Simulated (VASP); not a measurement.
# LiNb2Ge2 (I4/mmm) in VASP: single point with PBEsol

Aim: the single point of LiNb2Ge2 with PBEsol.

All numbers are computed with VASP 6.6.1; they aren't measurements. Logs are shortened: lines on timing, memory, paths and dates and some standing lists are left out, and cuts for length are marked.

## 1. The cell of the first run

The structure is tetragonal, space group I4/mmm (No. 139). Conventional cell: a = 4.017 Å, b = 4.017 Å, c = 10.481 Å, α = 90.00°, β = 90.00°, γ = 90.00°. Within 3.2 Å of Ge (site symmetry 4mm) lie 4 Nb at 2.43 Å and 1 Ge at 2.49 Å and 4 Li at 3.10 Å. Within 3.4 Å of Nb (site symmetry -4m2) lie 4 Ge at 2.43 Å and 4 Nb at 2.84 Å and 4 Li at 3.30 Å. Li (site symmetry 4/mmm) has 10 Ge at 3.10 to 3.99 Å and 8 Nb at 3.30 Å and 4 Li at 4.02 Å within 4.1 Å.

## 2. Single point, PBEsol

Input file POSCAR:

```
LiNb2Ge2
1.0
    0.0000000000      4.0169030000      0.0000000000
    4.0169030000      0.0000000000      0.0000000000
    2.0084510000      2.0084510000     -5.2402760000
Ge Nb Li
2 2 1
Direct
    0.3810000000      0.3810000000      0.2380000000
    0.6190000000      0.6190000000      0.7620000000
    0.7500000000      0.2500000000      0.5000000000
    0.2500000000      0.7500000000      0.5000000000
    0.0000000000      0.0000000000      0.0000000000
```

Input file INCAR.step1:

```
SYSTEM = LiNb2Ge2
  PREC = Accurate
  ENCUT = 520
  EDIFF = 1E-6
  ISMEAR = -1
  SIGMA = 0.1
  LREAL = .FALSE.
  LASPH = .TRUE.
  NELM = 60
  ALGO = Normal
  ISIF = 2
  LWAVE = .FALSE.
  LCHARG = .TRUE.
  LMAXMIX = 4
  GGA = PS
  NBANDS = 36
```

Input file KPOINTS.step1:

```
Automatic mesh
0
G
  9 9 9
  0 0 0
```

Input file INCAR.step2:

```
SYSTEM = LiNb2Ge2
  PREC = Accurate
  ENCUT = 520
  EDIFF = 1E-6
  ISMEAR = -5
  SIGMA = 0.1
  LREAL = .FALSE.
  LASPH = .TRUE.
  NELM = 60
  ALGO = Normal
  ISIF = 2
  LWAVE = .FALSE.
  LCHARG = .FALSE.
  LMAXMIX = 4
  GGA = PS
  LORBIT = 11
  NEDOS = 1001
  ICHARG = 11
```

Input file KPOINTS.step2:

```
Automatic mesh
0
G
  14 14 14
  0 0 0
```

Potentials or basis: VASP PAW PBE potentials, release 64 (Ge_d, Nb_sv, Li_sv).

Run with:

```console
> cat potpaw_PBE.64/Ge_d/POTCAR potpaw_PBE.64/Nb_sv/POTCAR potpaw_PBE.64/Li_sv/POTCAR > POTCAR
> cp INCAR.step1 INCAR
> cp KPOINTS.step1 KPOINTS
> mpirun -np 1 vasp_std > vasp.out
> cp INCAR.step2 INCAR
> cp KPOINTS.step2 KPOINTS
> mpirun -np 1 vasp_std > vasp.out
```

OUTCAR:

```text
SYSTEM = LiNb2Ge2
   PREC = Accurate
   ENCUT = 520
   EDIFF = 1E-6
   ISMEAR = -5
   LREAL = .FALSE.
   LASPH = .TRUE.
   NELM = 60
   ISIF = 2
   GGA = PS
   LORBIT = 11
   ICHARG = 11

 ion  position               nearest neighbor table
   1  0.381  0.381  0.238-   3 2.43   4 2.43   4 2.43   3 2.43   2 2.49
   2  0.619  0.619  0.762-   3 2.43   4 2.43   4 2.43   3 2.43   1 2.49
   3  0.750  0.250  0.500-   1 2.43   2 2.43   1 2.43   2 2.43   4 2.84   4 2.84   4 2.84   4 2.84

   4  0.250  0.750  0.500-   1 2.43   2 2.43   1 2.43   2 2.43   3 2.84   3 2.84   3 2.84   3 2.84

   5  0.000  0.000  0.000-

  LATTYP: Found a body centered tetragonal cell.
 ALAT       =     4.0169030000
 C/A-ratio  =     2.6091125427

  Lattice vectors:

 A1 = (  -2.0084510000,   2.0084520000,   5.2402760000)
 A2 = (   2.0084520000,  -2.0084510000,   5.2402760000)
 A3 = (   2.0084510000,   2.0084510000,  -5.2402760000)

Analysis of symmetry for initial positions (statically):
=====================================================================
 Subroutine PRICEL returns:
 Original cell was already a primitive cell.

 Routine SETGRP: Setting up the symmetry group for a
 body centered tetragonal supercell.

 Subroutine GETGRP returns: Found 16 space group operations
 (whereof 16 operations were pure point group operations)
 out of a pool of 16 trial point group operations.

The static configuration has the point symmetry D_4h.

Analysis of symmetry for dynamics (positions and initial velocities):
=====================================================================
 Subroutine PRICEL returns:
 Original cell was already a primitive cell.

 Routine SETGRP: Setting up the symmetry group for a
 body centered tetragonal supercell.

 Subroutine GETGRP returns: Found 16 space group operations
 (whereof 16 operations were pure point group operations)
 out of a pool of 16 trial point group operations.

The dynamic configuration has the point symmetry D_4h.

 Subroutine INISYM returns: Found 16 space group operations
 (whereof 16 operations are pure point group operations),
 and found     1 'primitive' translations

----------------------------------------------------------------------------------------

                                     Primitive cell

  volume of cell :      84.5545

  direct lattice vectors                    reciprocal lattice vectors
     0.000000000  4.016903000  0.000000000     0.000000000  0.248948008  0.095414798
     4.016903000  0.000000000  0.000000000     0.248948008  0.000000000  0.095414798
[... 106 lines left out ...]
   EMIN   =  10.00;   EMAX   =-10.00  energy-range for DOS
   EFERMI =   0.00;   METHOD = LEGACY
   ISMEAR =    -5;   SIGMA  =   0.10  broadening in eV -4-tet -1-fermi 0-gaus
   EFERMI_NEDOS =   21; number of points for ismear=-14 and -15
   IALGO  =     38    algorithm
   IMIX   =      4    mixing-type and parameters
     AMIX     =   0.40;   BMIX     =  1.00
     AMIX_MAG =   1.60;   BMIX_MAG =  1.00
  volume/ion in A,a.u.               =      16.91       114.12
  Fermi-wavevector in a.u.,A,eV,Ry     =   1.435448  2.712604 28.034958  2.060511
  Thomas-Fermi vector in A             =   2.554746
   LORBIT       =     11    0 simple, 1 ext, 2 COOP (PROOUT), +10 PAW based schemes
   GGA     = PS    functional components
   LHFCALC =     F    Hartree Fock is set to
   AEXX    =    0.0000 exact exchange contribution
   IVDW    =     0    specifies the selected vdW correction
   LEPSILON=     F    determine dielectric tensor
   LRPA    =     F    only Hartree local field effects (RPA)
 non-spin polarized calculation
 Fermi weights with tetrahedron method with Bloechl corrections
  energy-cutoff  :      520.00
  volume of cell :       84.55
 maximum number of plane-waves:      2316
 NGX is ok and might be reduce to    30

 number of electron      56.9999988 magnetization

 Free energy of the ion-electron system (eV)
  ---------------------------------------------------
  ext. energy  EPLUGINS =         0.00000000
  ---------------------------------------------------
  free energy    TOTEN  =       -32.53210954 eV

  energy without entropy =      -32.53210954  energy(sigma->0) =      -32.53210954

 E-fermi :   7.5849     XC(G=0): -11.3173

 val. band max:        7.7193508292   @ k =   0.5000   0.0000  -0.0000
 cond. band min:       7.5367476054   @ k =   0.5000   0.0714  -0.0000
 fundamental gap:     -0.1826032238
 Fermi energy:         7.5848773964

 k-point     1 :       0.0000    0.0000    0.0000
  band No.  band energies     occupation
      1     -46.6725      2.00000
      2     -46.4298      2.00000
      3     -37.5397      2.00000
      4     -23.2454      2.00000
      5     -23.2454      2.00000
      6     -22.9862      2.00000
[... 877 lines left out ...]
     33      10.4008      0.00000
     34      11.2481      0.00000

 [... further k-points ...]

------------------------ aborting loop because EDIFF is reached ----------------------------------------

  FORCE on cell =-STRESS in cart. coord.  units (eV):
  Direction    XX          YY          ZZ          XY          YZ          ZX
  --------------------------------------------------------------------------------------
  -------------------------------------------------------------------------------------
  Total       12.8897092     12.8897092     13.4355578      0.0000000      0.0000013      0.0000013
  in kB      244.2400340    244.2400340    254.5830189      0.0000000      0.0000243      0.0000243
  external PRESSURE =     247.6876957 kB  Pullay stress =       0.0000000 kB

 VOLUME and BASIS-vectors are now :
 -----------------------------------------------------------------------------
  energy-cutoff  :      520.00
  volume of cell :       84.55
      direct lattice vectors                 reciprocal lattice vectors
     0.000000000  4.016903000  0.000000000     0.000000000  0.248948008  0.095414798
     4.016903000  0.000000000  0.000000000     0.248948008  0.000000000  0.095414798
     2.008451000  2.008451000 -5.240276000     0.000000000  0.000000000 -0.190829643

 POSITION                                       TOTAL-FORCE (eV/Angst)
 -----------------------------------------------------------------------------------
      2.00845      2.00845     -1.24719         0.000000      0.000000      3.600755
      4.01690      4.01690     -3.99309        -0.000000     -0.000000     -3.600755
      2.00845      4.01690     -2.62014        -0.000000      0.000000      0.000000
      4.01690      2.00845     -2.62014         0.000000     -0.000000     -0.000000
      0.00000      0.00000      0.00000        -0.000000      0.000000      0.000000
 -----------------------------------------------------------------------------------
    total drift:                               -0.000000      0.000000      0.000000

  FREE ENERGIE OF THE ION-ELECTRON SYSTEM (eV)
  ---------------------------------------------------
  free  energy   TOTEN  =       -32.5321095429 eV

  energy  without entropy=      -32.5321095429  energy(sigma->0) =      -32.53210954

 total charge

# of ion       s       p       d       tot
------------------------------------------
    1        1.166   1.521  10.075  12.762
    2        1.166   1.521  10.075  12.762
    3        2.213   6.039   2.669  10.921
    4        2.213   6.039   2.669  10.921
    5        2.013   0.045   0.000   2.059
--------------------------------------------------
tot          8.771  15.165  25.488  49.425
```

OSZICAR.step1:

```text
N       E                     dE             d eps       ncg     rms          rms(c)
DAV:   1     0.718982024407E+03    0.71898E+03   -0.27851E+04  6868   0.350E+03
DAV:   2     0.957322460943E+02   -0.62325E+03   -0.60654E+03  5600   0.929E+02
DAV:   3    -0.211184514223E+02   -0.11685E+03   -0.11380E+03  7116   0.258E+02
DAV:   4    -0.336085544463E+02   -0.12490E+02   -0.12334E+02  9052   0.747E+01
DAV:   5    -0.342546689974E+02   -0.64611E+00   -0.64321E+00  8960   0.164E+01    0.137E+01
DAV:   6    -0.327644971474E+02    0.14902E+01   -0.44924E+00  9072   0.147E+01    0.472E+00
DAV:   7    -0.325796881483E+02    0.18481E+00   -0.82244E-01  7040   0.617E+00    0.214E+00
DAV:   8    -0.325818947062E+02   -0.22066E-02   -0.21668E-01  9316   0.275E+00    0.928E-01
DAV:   9    -0.325828417982E+02   -0.94709E-03   -0.34455E-02  8344   0.121E+00    0.163E-01
DAV:  10    -0.325826168653E+02    0.22493E-03   -0.43503E-03  7468   0.428E-01    0.899E-02
DAV:  11    -0.325826368824E+02   -0.20017E-04   -0.36101E-04  8432   0.123E-01    0.707E-02
DAV:  12    -0.325826361969E+02    0.68559E-06   -0.45496E-05  8152   0.561E-02    0.142E-02
DAV:  13    -0.325826362889E+02   -0.92063E-07   -0.29323E-06  6176   0.125E-02
   1 F= -.32582636E+02 E0= -.32534099E+02  d E =-.970750E-01
```

It took 18 min on 1 thread of Intel Xeon 8481C, shared host; peak memory 0.67 GiB.

What came out:

- Valence electrons inside the program's atomic spheres: Ge 12.76; Nb 10.92; Li 2.06

Levels at points of the mesh, in eV from the Fermi level:
| k point | band 24 | band 25 | band 26 | band 27 | band 28 | band 29 | band 30 | band 31 | band 32 | band 33 |
| --- | --- | --- | --- | --- | --- | --- | --- | --- | --- | --- |
| (0.00, 0.00, 0.00) | -3.25 | -2.55 | -2.45 | 0.49 | 0.49 | 1.04 | 1.69 | 3.63 | 3.63 | 3.74 |
| (0.50, 0.00, 0.00) | -2.41 | -2.01 | -1.48 | -1.11 | 0.13 | 0.24 | 0.52 | 0.88 | 1.06 | 2.63 |
| (0.50, 0.50, 0.00) | -2.30 | -2.09 | -1.32 | -0.95 | -0.95 | -0.32 | -0.31 | 1.14 | 2.53 | 2.88 |
| (0.00, 0.00, 0.50) | -2.65 | -2.44 | -2.17 | -0.72 | -0.72 | 0.96 | 2.24 | 2.70 | 2.70 | 3.70 |

Caveat: the cutoff is under 1.25 times the usual one of these potentials, so pressure, stress and relaxed cells hold a basis-set (Pulay) error; the PAW data sets were made with another functional, which shifts forces and pressure a little.
